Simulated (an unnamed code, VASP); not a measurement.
## One calculation of Cd, two programs

```
CELL_PARAMETERS angstrom
3.00071 0.00000 0.00000
-1.50036 2.59869 0.00000
0.00000 0.00000 5.92616
ATOMIC_POSITIONS crystal
Cd 0.33333 0.66667 0.25000
Cd 0.66667 0.33333 0.75000
```

Alike in both runs: task single point; functional PBE; k mesh 12 × 12 × 6; occupations gaussian, width 0.2 eV; no spin polarisation.

|  | VASP | unnamed code |
| --- | --- | --- |
| version | VASP 6.6.1 | unnamed code |
| potentials or method | VASP PAW PBE potentials, release 64 (Cd) | plane waves (420 eV) with PAW, scalar-relativistic |
| plane-wave cutoff (eV) | 520 | 420 |
| valence electrons in the cell | 24 | 40 |

```tsv
	VASP	unnamed code	unnamed code less VASP
pressure (GPa)	0.2	0.0	-0.28
traceless stress, the component that is largest in VASP (GPa)	-0.08	0.05	+0.133
```

VASP's potentials hold 24 valence electrons a cell and the unnamed code's 40, so a difference there can come from the potentials and not from the codes.

Cost of the runs:

|  | VASP | unnamed code |
| --- | --- | --- |
| wall time | not given | 3.2 s |
| run on | 1 core | 1 thread |
| processor | Intel Xeon Platinum 8259CL (Skylake/Cascade Lake) | Intel Xeon Platinum 8259CL (Skylake/Cascade Lake) |
| launch command | `mpirun -np 1 vasp_std > vasp.out` | `dft run input.yaml --threads 1 --pin off --max-ram 3584MiB --backend cpu --events-out ev --progress --plain --runs-dir out` |

Each run was timed once on a shared host, so it is rough. A run may also have computed things that aren't shown. The unnamed code was a development build. These times show the scale of the cost.
